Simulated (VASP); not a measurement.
Input of a VASP 6.6.1 run:

The input INCAR:

```
PREC     = Accurate       # precision mode
ENCUT    = 520            # plane-wave cutoff, eV
EDIFF    = 1E-6           # SCF threshold, eV
ISMEAR   = 0              # smearing method
SIGMA    = 0.15           # smearing width, eV
LREAL    = False          # projectors in reciprocal space
LASPH    = True           # aspherical terms in the spheres
NELM     = 60             # most SCF steps
ALGO     = Normal         # electronic algorithm
ISIF     = 2              # what is computed and relaxed
LWAVE    = False          # write WAVECAR
LCHARG   = True           # write CHGCAR
GGA      = PE             # functional
LELF     = True           # ELF
LVHAR    = True         
NBANDS   = 12             # bands
```

Contents of KPOINTS:

```
Automatic mesh
0
Gamma
  24 24 12
```

Contents of POSCAR:

```
P
1.0
    2.4217280133      0.0000000000      0.0051694020
    0.0000000000      2.4955261964      0.0000000000
   -0.0100994970      0.0000000000      4.8446881202
P
2
Direct
    0.9999995512      0.0000000000      0.2500188639
    0.0000004488      0.0000000000      0.7499811361
```

Potentials or basis: VASP PAW PBE potentials, release 64 (P).

The run is started by

```bash
$ cat potpaw_PBE.64/P/POTCAR > POTCAR
$ mpirun -np 1 vasp_std > vasp.out
```

Question: Estimate the band gap on the k mesh.

Answer: Zero (bands 5 and 6 overlap by 9.35 eV).

Question: Estimate the pressure.

Answer: -0.1 GPa.

Stress tensor (GPa, compression positive):
```
 1.74  0.00  0.00
 0.00 -3.62  0.00
 0.00  0.00  1.72
```

Caveat: the cell differs from its parent crystal (strain -0.0150 x Voigt [1, -1, 0, 0, 0, 0]); the stress differs along the axes, from -4 to 2 GPa.

Timing: the PBE single point behind this (2 atoms in its input) took 3.5 min of wall time on one MPI rank of Intel Xeon Platinum 8488C (Sapphire Rapids). The host was shared with other jobs, which can slow a run.
